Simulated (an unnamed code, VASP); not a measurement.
# Ti3O4: VASP beside the unnamed code

```
Ti O
1.0
     2.91282   -4.03035    0.00000
     2.91282    4.03035    0.00000
     0.00000    0.00000    2.96903
Ti O
3 4
Cartesian
  0.0000 0.0891 1.4845
  1.5381 -2.0685 0.0000
  1.3748 1.9619 0.0000
  4.4437 -0.0561 0.0000
  2.9128 2.0258 1.4845
  1.3819 -0.0561 0.0000
  2.9128 -1.8614 1.4845
```

Change from the starting cell: mode 1 (-194.0 1/cm) frozen in, largest displacement +0.098 Å.

Alike in both runs: task single point; functional PBEsol; k mesh 8 × 8 × 14; occupations gaussian, width 0.15 eV; no spin polarisation.

|  | VASP | unnamed code |
| --- | --- | --- |
| version | VASP 6.6.1 | unnamed code |
| potentials or method | VASP PAW PBE potentials, release 64 (Ti_sv, O) | scalar-relativistic, plane waves, PAW |
| plane-wave cutoff (eV) | 520 | 420 |
| valence electrons in the cell | 60 | 60 |

VASP gave:

```
gap on the k mesh at the Fermi level (eV)                     : none
pressure (GPa)                                                : 0.8
traceless stress, the component that is largest in VASP (GPa) : 3.31
rms of the force components (eV/Å)                            : 0.095
```

What did the unnamed code give for the same quantities?

gap on the k mesh at the Fermi level (eV): none; pressure (GPa): 0.1; traceless stress, the component that is largest in VASP (GPa): 3.24; rms of the force components (eV/Å): 0.103.

VASP's potentials were made for PBE, not for PBEsol. Atom by atom the forces differ by 0.015 eV/Å (rms over components). A gap of «none» marks a metal or a gap that the smearing closes.

How long it took:

- unnamed code: 53 s of wall time on 2 threads of an Intel Xeon at 2.5 GHz (Skylake/Cascade Lake), started by `dft run input.yaml --threads 2 --pin off --max-ram 5120MiB --backend cpu --events-out ev --progress --plain --runs-dir out`.

Each run was timed once on a host shared with other jobs, which can slow it. A time includes anything else that the run computed. The unnamed code was a development build. These times show the scale of the cost.
